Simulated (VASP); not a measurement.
# PtS2 (P-3m1) in VASP: notebook, part 2 of 4

VASP 6.6.1. Earlier steps stand in the parts before.

### 3 Relaxation of the atoms, PBE

This run uses another cell than the first one, of 27.47 Å³/atom.

INCAR

```
PREC     = Accurate       # precision mode
ENCUT    = 520            # plane-wave cutoff, eV
EDIFF    = 1E-7           # SCF threshold, eV
ISMEAR   = 0              # smearing method
SIGMA    = 0.05           # smearing width, eV
LREAL    = F              # projectors in reciprocal space
LASPH    = T              # aspherical terms in the spheres
NELM     = 100            # most SCF steps
ALGO     = Normal         # electronic algorithm
ISIF     = 2              # what is computed and relaxed
LWAVE    = F              # write WAVECAR
LCHARG   = F              # write CHGCAR
GGA      = PE             # functional
IBRION   = 2              # ionic algorithm
NSW      = 50             # ionic steps
EDIFFG   = -0.01          # ionic threshold
```

KPOINTS

```
regular mesh
0
Gamma
  9 9 4
```

POSCAR

```
PtS2
1.0
    3.8270000000      0.0000000000      0.0000000000
   -1.9135000000      3.3142792203      0.0000000000
    0.0000000000      0.0000000000      6.4966356506
Pt S
1 2
Direct
    0.0000000000      0.0000000000      0.0000000000
    0.3333333333      0.6666666667      0.1889525212
    0.6666666667      0.3333333333      0.8110474788
```

Potentials or basis: VASP PAW PBE potentials, release 64 (Pt, S).

On the command line:

```
cat potpaw_PBE.64/Pt/POTCAR potpaw_PBE.64/S/POTCAR > POTCAR
mpirun -np 1 vasp_std > vasp.out
```

OUTCAR:

```text
PREC = Accurate
   ENCUT = 520
   EDIFF = 1E-7
   ISMEAR = 0
   LREAL = F
   LASPH = T
   NELM = 100
   ISIF = 2
   GGA = PE
   IBRION = 2
   NSW = 50
   EDIFFG = -0.01

 ion  position               nearest neighbor table
   1  0.000  0.000  0.000-   2 2.53   3 2.53   3 2.53   2 2.53   3 2.53   2 2.53
   2  0.333  0.667  0.189-   1 2.53   1 2.53   1 2.53
   3  0.667  0.333  0.811-   1 2.53   1 2.53   1 2.53

  LATTYP: Found a hexagonal cell.
 ALAT       =     3.8270000000
 C/A-ratio  =     1.6975792136

  Lattice vectors:

 A1 = (   3.8270000000,   0.0000000000,   0.0000000000)
 A2 = (  -1.9135000000,   3.3142792203,   0.0000000000)
 A3 = (   0.0000000000,   0.0000000000,   6.4966356506)

Analysis of symmetry for initial positions (statically):
=====================================================================
 Subroutine PRICEL returns:
 Original cell was already a primitive cell.

 Routine SETGRP: Setting up the symmetry group for a
 hexagonal supercell.

 Subroutine GETGRP returns: Found 12 space group operations
 (whereof 12 operations were pure point group operations)
 out of a pool of 24 trial point group operations.

The static configuration has the point symmetry D_3d.

Analysis of symmetry for dynamics (positions and initial velocities):
=====================================================================
 Subroutine PRICEL returns:
 Original cell was already a primitive cell.

[... 273 lines left out ...]
  ext. energy  EPLUGINS =         0.00000000
  ---------------------------------------------------
  free energy    TOTEN  =       -15.11651288 eV

  energy without entropy =      -15.11651288  energy(sigma->0) =      -15.11651288

 E-fermi :   2.2705     XC(G=0):  -8.2033

 val. band max:        2.0558821277   @ k =   0.2222  -0.0000   0.0000
 cond. band min:       3.2238154326   @ k =   0.0000   0.2222   0.2500
 fundamental gap:      1.1679333049
 Fermi energy:         2.2705443120

 k-point     1 :       0.0000    0.0000    0.0000
  band No.  band energies     occupation
      1     -11.8785      2.00000
      2      -9.4726      2.00000
      3      -3.6675      2.00000
      4      -3.6675      2.00000
      5      -2.6371      2.00000
      6      -0.8096      2.00000
      7      -0.8096      2.00000
      8       1.2040      2.00000
      9       1.2040      2.00000
     10       1.2195      2.00000
     11       1.5295      2.00000
     12       4.5822      0.00000
     13       4.5822      0.00000
     14       6.5387      0.00000
[... 401 lines left out ...]
      2      -9.8494      2.00000
      3      -3.1816      2.00000
      4      -3.1224      2.00000
      5      -2.5854      2.00000
      6      -1.5368      2.00000
      7      -1.3561      2.00000
      8      -0.2823      2.00000
      9       0.8032      2.00000
     10       1.0638      2.00000
     11       2.0072      2.00000
     12       3.2364      0.00000
     13       4.0200      0.00000
     14       7.7184      0.00000
     15       9.0896      0.00000

 [... further k-points ...]

------------------------ aborting loop because EDIFF is reached ----------------------------------------

  FORCE on cell =-STRESS in cart. coord.  units (eV):
  Direction    XX          YY          ZZ          XY          YZ          ZX
  --------------------------------------------------------------------------------------
  -------------------------------------------------------------------------------------
  Total       -4.9376254     -4.9376254     -0.0633046      0.0000000     -0.0000000      0.0000000
  in kB      -96.0047352    -96.0047352     -1.2308633      0.0000000     -0.0000000      0.0000000
  external PRESSURE =     -64.4134446 kB  Pullay stress =       0.0000000 kB
[... 18 lines left out ...]
  FREE ENERGIE OF THE ION-ELECTRON SYSTEM (eV)
  ---------------------------------------------------
  free  energy   TOTEN  =       -15.1165128817 eV

  energy  without entropy=      -15.1165128817  energy(sigma->0) =      -15.11651288

 reached required accuracy - stopping structural energy minimisation
```

CONTCAR:

```text
PtS2
   1.00000000000000
     3.8270000000000000    0.0000000000000000    0.0000000000000000
    -1.9135000000000000    3.3142792203000000    0.0000000000000000
     0.0000000000000000    0.0000000000000000    6.4966356506000000
  Pt              S
     1     2
Direct
     1.0000000000000000    0.0000000000000000    1.0000000000000000
     0.3333333332999970    0.6666666667000030    0.1678252394612728
     0.6666666667000030    0.3333333332999970    0.8321747605387273

  0.00000000E+00  0.00000000E+00  0.00000000E+00
  0.00000000E+00  0.00000000E+00  0.00000000E+00
  0.00000000E+00  0.00000000E+00  0.00000000E+00
```

Run time: 2.3 min. Hardware: 1 thread of Intel Xeon Platinum 8488C (Sapphire Rapids), shared host; peak memory 0.22 GiB.

Results:

```yaml
Free_energy: -15.1165 eV
Energy_gained_by_relaxing: 57.2 meV/atom
Ionic_steps: 4
Pressure_after_relaxing: -6.4 GPa
Largest_force_after_relaxing: 0.005 eV/Å
Band_gap_on_the_k_mesh: 1.17 eV (least direct gap 1.23 eV)
```

Forces on the atoms (eV/Å):
```
Pt   0.000  0.000  0.000
S    0.000  0.000  0.005
S    0.000  0.000 -0.005
```

Stress tensor (GPa, compression positive):
```
-9.60  0.00  0.00
 0.00 -9.60  0.00
 0.00  0.00 -0.12
```

The path:
| step | energy change (eV) | largest force (eV/Å) | pressure (GPa) |
| --- | --- | --- | --- |
| 1 | 0.0000 | 1.2273 | -11.16 |
| 2 | -0.1155 | 0.7158 | -9.26 |
| 3 | -0.1716 | 0.0204 | -6.54 |
| 4 | -0.1716 | 0.0051 | -6.44 |

Final structure:
```
CELL_PARAMETERS angstrom
3.82700 0.00000 0.00000
-1.91350 3.31428 0.00000
0.00000 0.00000 6.49664
ATOMIC_POSITIONS crystal
Pt 0.00000 0.00000 0.00000
S 0.33333 0.66667 0.16783
S 0.66667 0.33333 0.83217
```

Caveat: spin-orbit coupling is left out, which moves the levels of the heavy elements; this functional lacks dispersion, which binds layers or chains, so the pressure and a relaxed spacing across them are unreliable. A k mesh can miss the band edges.

### 4 Relaxation of the atoms, PBE

This run uses another cell than the first one, of 23.39 Å³/atom.

INCAR

```
SYSTEM = PtS2
PREC     = Accurate       ! precision mode
ENCUT    = 520            ! plane-wave cutoff, eV
EDIFF    = 1E-6           ! SCF threshold, eV
ISMEAR   = 0              ! smearing method
SIGMA    = 0.05           ! smearing width, eV
LREAL    = .FALSE.        ! projectors in reciprocal space
LASPH    = .TRUE.         ! aspherical terms in the spheres
NELM     = 80             ! most SCF steps
ALGO     = Normal         ! electronic algorithm
ISIF     = 2              ! what is computed and relaxed
LWAVE    = .FALSE.        ! write WAVECAR
LCHARG   = .FALSE.        ! write CHGCAR
GGA      = PE             ! functional
IBRION   = 2              ! ionic algorithm
NSW      = 50             ! ionic steps
EDIFFG   = -0.01          ! ionic threshold
```

KPOINTS

```
Automatic mesh
0
G
  9 9 4
  0 0 0
```

POSCAR

```
PtS2
1.0
    3.5765911006      0.0000000000      0.0000000000
   -1.7882955503      3.0974187520      0.0000000000
    0.0000000000      0.0000000000      6.3342000000
Pt S
1 2
Direct
    0.0000000000      0.0000000000      0.0000000000
    0.3333333333      0.6666666667      0.1889525212
    0.6666666667      0.3333333333      0.8110474788
```

On the command line:

```
cat potpaw_PBE.64/Pt/POTCAR potpaw_PBE.64/S/POTCAR > POTCAR
mpirun -np 1 vasp_std > vasp.out
```

Wall time 1.9 min (1 thread of Intel Xeon 8481C, shared host); peak memory 0.21 GiB.

The run converged. Its results:

| Quantity | Value |
| --- | --- |
| Free energy | -15.4653 eV |
| Energy gained by relaxing | 3.2 meV/atom |
| Ionic steps | 3 |
| Pressure after relaxing | -0.1 GPa |
| Band gap on the k mesh | 1.52 eV |

Forces on the atoms (eV/Å):
```
Pt   0.000  0.000  0.000
S    0.000  0.000  0.003
S    0.000  0.000 -0.003
```

Stress tensor (GPa, compression positive):
```
-0.18  0.00  0.00
 0.00 -0.18  0.00
 0.00  0.00  0.02
```

Step by step:
```tsv
step	energy change (eV)	largest force (eV/Å)	pressure (GPa)
1	0.0000	0.3478	1.55
2	-0.0081	0.1337	0.52
3	-0.0095	0.0029	-0.11
```

Final structure:
```yaml
crystal:
  lattice:
    - [3.57659, 0.00000, 0.00000]
    - [-1.78830, 3.09742, 0.00000]
    - [0.00000, 0.00000, 6.33420]
  atoms:
    - { symbol: Pt, position: [0.00000, 0.00000, 0.00000] }
    - { symbol: S, position: [0.33333, 0.66667, 0.19326] }
    - { symbol: S, position: [0.66667, 0.33333, 0.80674] }
```

Levels at points of the mesh, in eV from the valence-band top:
| k point | band 7 | band 8 | band 9 | band 10 | band 11 | band 12 | band 13 | band 14 | band 15 |
| --- | --- | --- | --- | --- | --- | --- | --- | --- | --- |
| (0.00, 0.00, 0.00) | -2.98 | -1.06 | -0.41 | -0.41 | -0.36 | 3.04 | 3.04 | 5.36 | 5.92 |
| (0.00, 0.00, 0.50) | -2.98 | -1.17 | -0.76 | -0.43 | -0.43 | 3.09 | 3.09 | 5.89 | 6.94 |

Caveat: spin-orbit coupling is left out, which moves the levels of the heavy elements; this functional lacks dispersion, which binds layers or chains, so the pressure and a relaxed spacing across them are unreliable.

(Continued in part 3 of 4.)
